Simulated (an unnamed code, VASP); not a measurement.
# Zn in VASP and in the unnamed code

```
CELL_PARAMETERS angstrom
3.50881 0.00000 0.00000
-1.75440 3.03872 0.00000
0.00000 0.00000 5.78953
ATOMIC_POSITIONS crystal
Zn 0.33333 0.66667 0.43750
Zn 0.66667 0.33333 0.93750
Zn 0.66667 0.33333 0.56250
Zn 0.33333 0.66667 0.06250
```

Alike in both runs: task relaxation of cell and atoms; functional PBE; k mesh 6 × 6 × 4; occupations gaussian, width 0.1 eV; no spin polarisation.

```csv
,VASP,unnamed code
version,VASP 6.6.1,unnamed code
potentials or method,"VASP PAW PBE potentials, release 64 (Zn), cutoff 600 eV","scalar-relativistic, plane waves, PAW"
valence electrons in the cell,48,48
```

The unnamed code gave:

* gap on the k mesh at the Fermi level, each at its own relaxed structure (eV): none
* relaxed volume (Å³/atom): 21.67
* relaxed length of the cell vector where the two differ most in proportion (Å): 5.159

Q: What did VASP give for the same quantities?

A: gap on the k mesh at the Fermi level, each at its own relaxed structure (eV): none; relaxed volume (Å³/atom): 21.69; relaxed length of the cell vector where the two differ most in proportion (Å): 5.169.

A gap of «none» marks a metal or a gap that the smearing closes.

Noted on VASP's run: the volume moved by over 15 %.
